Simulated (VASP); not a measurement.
Runs of VASP 6.6.1 on Mg. The structure is that of space group P6_3/mmc (No. 194), or close to it. The cells are those of the table. 

| task | cell | k mesh | cutoff (eV) | smearing | gap on the mesh (eV) | pressure (GPa) | relaxed volume (Å³/atom) |
| --- | --- | --- | --- | --- | --- | --- | --- |
| single point | a = 3.214, b = 3.214, c = 5.124 Å, angles 90.0, 90.0, 120.0°, 2 atoms | 12 × 12 × 8 | 520 | gaussian 0.1 eV | none | -0.1 | - |
| single point | a = 3.209, b = 3.209, c = 5.153 Å, angles 90.0, 90.0, 120.0°, 2 atoms | 12 × 12 × 8 | 520 | fermi-dirac 0.15 eV | none | -0.1 | - |
| relaxation of cell and atoms | relaxed from a = 3.209, b = 3.209, c = 5.210 Å, angles 90.0, 90.0, 120.0°, 2 atoms | 12 × 12 × 8 | 600 | gaussian 0.1 eV | none | 0.0 | (a) |
| relaxation of cell and atoms | relaxed from a = 3.214, b = 3.214, c = 5.124 Å, angles 90.0, 90.0, 120.0°, 2 atoms | 12 × 12 × 8 | 600 | fermi-dirac 0.15 eV | none | 0.0 | 22.91 |
| single point | a = 3.209, b = 3.209, c = 5.210 Å, angles 90.0, 90.0, 120.0°, 2 atoms | 6 × 6 × 4 | 520 | gaussian 0.1 eV | none | -0.5 | - |

Alike in all rows: level PBE; potentials or basis VASP PAW PBE potentials, release 64 (Mg); no spin polarisation.

Estimate the missing entries.

(a) 22.85.

Caveats: some runs use coarse meshes.

A gap of «none» marks levels without a gap at the run's occupations.

Wall time of the runs with 2 atoms in the input: PBE single point (3 runs), 6.5 to 20 s each; PBE cell relaxation (2 runs), 2.2 to 2.4 min each. They ran on one MPI rank of Intel Xeon (Emerald Rapids) or Intel Xeon 8481C. Launch command: `mpirun -np 1 vasp_std > vasp.out`. Each time covers all that its run computed. The hosts were shared, so the times are rough.
